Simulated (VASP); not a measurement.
# BeZnO2 (an interface model) in VASP: single point with PBEsol

Aim: the single point of BeZnO2 (an interface model) with PBEsol.

Everything below comes from runs of VASP 6.6.1. Logs are shortened: lines on timing, memory, paths and dates and some standing lists are left out, and cuts for length are marked.

## Step 1: The cell of the first run

The cell holds layers of an interface, 12 atoms: a = 2.693 Å, b = 2.693 Å, c = 15.505 Å, α = 90.00°, β = 90.00°, γ = 120.00°.

## Step 2: Single point, PBEsol

Contents of INCAR:

```
SYSTEM = BeZnO2
PREC = Accurate
ENCUT = 520
EDIFF = 1E-6
ISMEAR = -1
SIGMA = 0.05
LREAL = .False.
LASPH = .True.
NELM = 120
ALGO = Normal
ISIF = 2
LWAVE = .False.
LCHARG = .True.
GGA = PS
LELF = .True.
LVHAR = .True.
NBANDS = 51
GGA_COMPAT = .False.
```

Contents of KPOINTS:

```
regular mesh
0
Gamma
  6 6 1
  0 0 0
```

Contents of POSCAR:

```
BeZnO2
1.0
    2.6928475517      0.0000000000      0.0000000000
   -1.3464237758      2.3320743883      0.0000000000
    0.0000000000      0.0000000000     15.5045307778
Zn Be O
3 3 6
Direct
    0.6666670000      0.3333330000      0.2065380000
    0.6666670000      0.3333330000      0.5898420000
    0.3333330000      0.6666670000      0.3980660000
    0.6666670000      0.3333330000      0.8930920000
    0.3333330000      0.6666670000      0.7513420000
    0.3333330000      0.6666670000      0.0343430000
    0.3333330000      0.6666670000      0.1365780000
    0.3333330000      0.6666670000      0.5195790000
    0.3333330000      0.6666670000      0.8546850000
    0.6666670000      0.3333330000      0.3276090000
    0.6666670000      0.3333330000      0.7141880000
    0.6666670000      0.3333330000      0.9962300000
```

Potentials or basis: VASP PAW PBE potentials, release 64 (Zn, Be, O).

The run is started by

```
> cat potpaw_PBE.64/Zn/POTCAR potpaw_PBE.64/Be/POTCAR potpaw_PBE.64/O/POTCAR > POTCAR
> mpirun -np 1 vasp_std > vasp.out
```

OUTCAR:

```text
SYSTEM = BeZnO2
   PREC = Accurate
   ENCUT = 520
   EDIFF = 1E-6
   ISMEAR = -1
   LREAL = .False.
   LASPH = .True.
   NELM = 120
   ISIF = 2
   GGA = PS

 ion  position               nearest neighbor table
   1  0.667  0.333  0.207-  10 1.88   7 1.90   7 1.90   7 1.90
   2  0.667  0.333  0.590-   8 1.90   8 1.90   8 1.90  11 1.93
   3  0.333  0.667  0.398-   8 1.88  10 1.90  10 1.90  10 1.90
   4  0.667  0.333  0.893-  12 1.60   9 1.66   9 1.66   9 1.66
   5  0.333  0.667  0.751-   9 1.60  11 1.66  11 1.66  11 1.66
   6  0.333  0.667  0.034-   7 1.59  12 1.66  12 1.66  12 1.66
   7  0.333  0.667  0.137-   6 1.59   1 1.90   1 1.90   1 1.90
   8  0.333  0.667  0.520-   3 1.88   2 1.90   2 1.90   2 1.90
   9  0.333  0.667  0.855-   5 1.60   4 1.66   4 1.66   4 1.66
  10  0.667  0.333  0.328-   1 1.88   3 1.90   3 1.90   3 1.90
  11  0.667  0.333  0.714-   5 1.66   5 1.66   5 1.66   2 1.93
  12  0.667  0.333  0.996-   4 1.60   6 1.66   6 1.66   6 1.66

  LATTYP: Found a hexagonal cell.
 ALAT       =     2.6928475517
 C/A-ratio  =     5.7576711938

  Lattice vectors:

 A1 = (   2.6928475517,   0.0000000000,   0.0000000000)
 A2 = (  -1.3464237758,   2.3320743883,   0.0000000000)
 A3 = (   0.0000000000,   0.0000000000,  15.5045307778)

Analysis of symmetry for initial positions (statically):
=====================================================================
 Subroutine PRICEL returns:
 Original cell was already a primitive cell.

 Routine SETGRP: Setting up the symmetry group for a
 hexagonal supercell.

 Subroutine GETGRP returns: Found  6 space group operations
 (whereof  6 operations were pure point group operations)
 out of a pool of 24 trial point group operations.

The static configuration has the point symmetry C_3v.

Analysis of symmetry for dynamics (positions and initial velocities):
=====================================================================
 Subroutine PRICEL returns:
 Original cell was already a primitive cell.

 Routine SETGRP: Setting up the symmetry group for a
 hexagonal supercell.

 Subroutine GETGRP returns: Found  6 space group operations
 (whereof  6 operations were pure point group operations)
 out of a pool of 24 trial point group operations.

The dynamic configuration has the point symmetry C_3v.
[... 107 lines left out ...]
   ISIF   =      2    stress and relaxation
   ISYM   =      2    0-nonsym 1-usesym 2-fastsym
   POTIM  = 0.5000    time-step for ionic-motion
   TEBEG  =    0.0;   TEEND  =   0.0 temperature during run
   PSTRESS=    0.0 pullay stress
   NELECT =      78.0000    total number of electrons
   NUPDOWN=      -1.0000    fix difference up-down
   EMIN   =  10.00;   EMAX   =-10.00  energy-range for DOS
   EFERMI =   0.00;   METHOD = LEGACY
   ISMEAR =    -1;   SIGMA  =   0.05  broadening in eV -4-tet -1-fermi 0-gaus
   EFERMI_NEDOS =   21; number of points for ismear=-14 and -15
   IALGO  =     38    algorithm
   IMIX   =      4    mixing-type and parameters
     AMIX     =   0.40;   BMIX     =  1.00
     AMIX_MAG =   1.60;   BMIX_MAG =  1.00
  volume/ion in A,a.u.               =       8.11        54.76
  Fermi-wavevector in a.u.,A,eV,Ry     =   1.520438  2.873212 31.453027  2.311732
  Thomas-Fermi vector in A             =   2.629289
   LORBIT       =      0    0 simple, 1 ext, 2 COOP (PROOUT), +10 PAW based schemes
   GGA     = PS    functional components
   LHFCALC =     F    Hartree Fock is set to
   AEXX    =    0.0000 exact exchange contribution
   IVDW    =     0    specifies the selected vdW correction
   LEPSILON=     F    determine dielectric tensor
   LRPA    =     F    only Hartree local field effects (RPA)
 non-spin polarized calculation
  energy-cutoff  :      520.00
  volume of cell :       97.37
 maximum number of plane-waves:      2661
 NGX is ok and might be reduce to    20
   NGX =  9   NGY =  9   NGZ = 57

 number of electron      77.9999999 magnetization

 Free energy of the ion-electron system (eV)
  ---------------------------------------------------
  ext. energy  EPLUGINS =         0.00000000
  ---------------------------------------------------
  free energy    TOTEN  =       -70.15539201 eV

  energy without entropy =      -70.14903678  energy(sigma->0) =      -70.15221439

 E-fermi :   4.8259     XC(G=0): -12.1916

 val. band max:        4.7980440587   @ k =   0.0000   0.0000   0.0000
 cond. band min:       5.7004394119   @ k =   0.1667   0.0000   0.0000
 fundamental gap:      0.9023953532
 Fermi energy:         4.8258722539

 k-point     1 :       0.0000    0.0000    0.0000
  band No.  band energies     occupation
      1     -16.5383      2.00000
      2     -15.7481      2.00000
      3     -15.4890      2.00000
      4     -15.0036      2.00000
      5     -14.7333      2.00000
      6     -14.0364      2.00000
[... 367 lines left out ...]
     50      14.8798      0.00000
     51      15.5094      0.00000

------------------------ aborting loop because EDIFF is reached ----------------------------------------

  FORCE on cell =-STRESS in cart. coord.  units (eV):
  Direction    XX          YY          ZZ          XY          YZ          ZX
  --------------------------------------------------------------------------------------
  -------------------------------------------------------------------------------------
  Total       19.3124394     19.3124394      1.1278433      0.0000000      0.0000000      0.0000000
  in kB      317.7861188    317.7861188     18.5586578      0.0000000      0.0000000      0.0000000
  external PRESSURE =     218.0436318 kB  Pullay stress =       0.0000000 kB

 VOLUME and BASIS-vectors are now :
 -----------------------------------------------------------------------------
  energy-cutoff  :      520.00
  volume of cell :       97.37
      direct lattice vectors                 reciprocal lattice vectors
     2.692847552  0.000000000  0.000000000     0.371354108  0.214401394  0.000000000
    -1.346423776  2.332074388  0.000000000     0.000000000  0.428802788  0.000000000
     0.000000000  0.000000000 15.504530778     0.000000000  0.000000000  0.064497276

 POSITION                                       TOTAL-FORCE (eV/Angst)
 -----------------------------------------------------------------------------------
      1.34643      0.77736      3.20227         0.000000     -0.000000      0.092997
      1.34643      0.77736      9.14522         0.000000      0.000000      0.085375
     -0.00000      1.55472      6.17183        -0.000000      0.000000      0.092860
      1.34643      0.77736     13.84697        -0.000000      0.000000      0.010790
     -0.00000      1.55472     11.64921        -0.000000      0.000000      0.005638
     -0.00000      1.55472      0.53247        -0.000000      0.000000      0.025825
     -0.00000      1.55472      2.11758        -0.000000      0.000000     -0.140807
     -0.00000      1.55472      8.05583        -0.000000      0.000000     -0.089909
     -0.00000      1.55472     13.25149         0.000000      0.000000     -0.010130
      1.34643      0.77736      5.07942        -0.000000     -0.000000     -0.094870
      1.34643      0.77736     11.07315        -0.000000     -0.000000      0.034460
      1.34643      0.77736     15.44608         0.000000     -0.000000     -0.012229
 -----------------------------------------------------------------------------------
    total drift:                               -0.000341      0.000200     -0.001796

  FREE ENERGIE OF THE ION-ELECTRON SYSTEM (eV)
  ---------------------------------------------------
  free  energy   TOTEN  =       -70.1553920109 eV

  energy  without entropy=      -70.1490367755  energy(sigma->0) =      -70.15221439
```

stdout:

```text
POSCAR found type information on POSCAR ZnBeO
 POSCAR found :  3 types and      12 ions
 scaLAPACK will be used
 -----------------------------------------------------------------------------
|                                                                             |
|                                                                             |
|     You enforced a specific xc type in the INCAR file but a different       |
|     I HOPE YOU KNOW WHAT YOU ARE DOING!                                     |
|                                                                             |
 -----------------------------------------------------------------------------

 LDA part: xc-table for (Slater+PW92), standard interpolation
 POSCAR, INCAR and KPOINTS ok, starting setup
 FFT: planning ... GRIDC
 FFT: planning ... GRID_SOFT
 FFT: planning ... GRID
 WAVECAR not read
 entering main loop
```

Run time: 59 s. Hardware: 1 thread of Intel Xeon 8481C, shared host; peak memory 0.21 GiB.

Results:

```
Free energy            : -70.1554 eV
Pressure               : 21.8 GPa
Largest force          : 0.141 eV/Å
Band gap on the k mesh : zero (filled and empty bands touch)
```

Forces on the atoms (eV/Å):
```
Zn   0.000  0.000  0.093
Zn   0.000  0.000  0.085
Zn   0.000  0.000  0.093
Be   0.000  0.000  0.011
Be   0.000  0.000  0.006
Be   0.000  0.000  0.026
O    0.000  0.000 -0.141
O    0.000  0.000 -0.090
O    0.000  0.000 -0.010
O    0.000  0.000 -0.095
O    0.000  0.000  0.034
O    0.000  0.000 -0.012
```

Levels at points of the mesh, in eV from the Fermi level:
```
           k point  band 37  band 38  band 39  band 40  band 41  band 42
(0.00, 0.00, 0.00)    -0.63    -0.08    -0.03    -0.03     2.02     3.97
(0.50, 0.00, 0.00)    -2.40    -1.58    -0.78     3.32     3.97     5.19
```

Caveat: the k points lie up to 0.45 Å⁻¹ apart; the PAW data sets were made with another functional, which shifts forces and pressure a little.

The gap in the log of VASP goes by the Fermi energy; the results here count the filled bands.